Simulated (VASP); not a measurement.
Ru, 2 atoms in the cell. The structure is hexagonal, space group P6_3/mmc (No. 194). Conventional cell: a = 2.735 Å, b = 2.735 Å, c = 4.312 Å, α = 90.00°, β = 90.00°, γ = 120.00°. Ru (site symmetry -6m2) has 12 Ru at 2.67 to 2.74 Å within 3.5 Å. 

| Property | Result |
| --- | --- |
| Program | VASP 6.6.1 |
| Task | single point |
| Functional | RPBE |
| Potentials or basis | VASP PAW PBE potentials, release 64 (Ru_pv) |
| Cutoff | 520 eV |
| k mesh | 24 × 24 × 14 |
| Occupations | gaussian, width 0.1 eV |
| Spin | no spin polarisation |
| Dipole correction | no |
| Further INCAR settings | ALGO = Normal; EDIFF = 1e-06; NBANDS = 21 |

Potentials or basis: VASP PAW PBE potentials, release 64 (Ru_pv).

Launch:

```console
$ cat potpaw_PBE.64/Ru_pv/POTCAR > POTCAR
$ mpirun -np 1 vasp_std > vasp.out
```

Hardware: 1 thread of Oxide Virtual Turin-like Processor, with other jobs on the host.

**Question.** How long does it take, and how much memory?

**Answer.** Wall time 2.2 min on 1 thread of Oxide Virtual Turin-like Processor, with other jobs on the host, peak memory 0.28 GiB. Counts: scf iterations 12, k points 488.
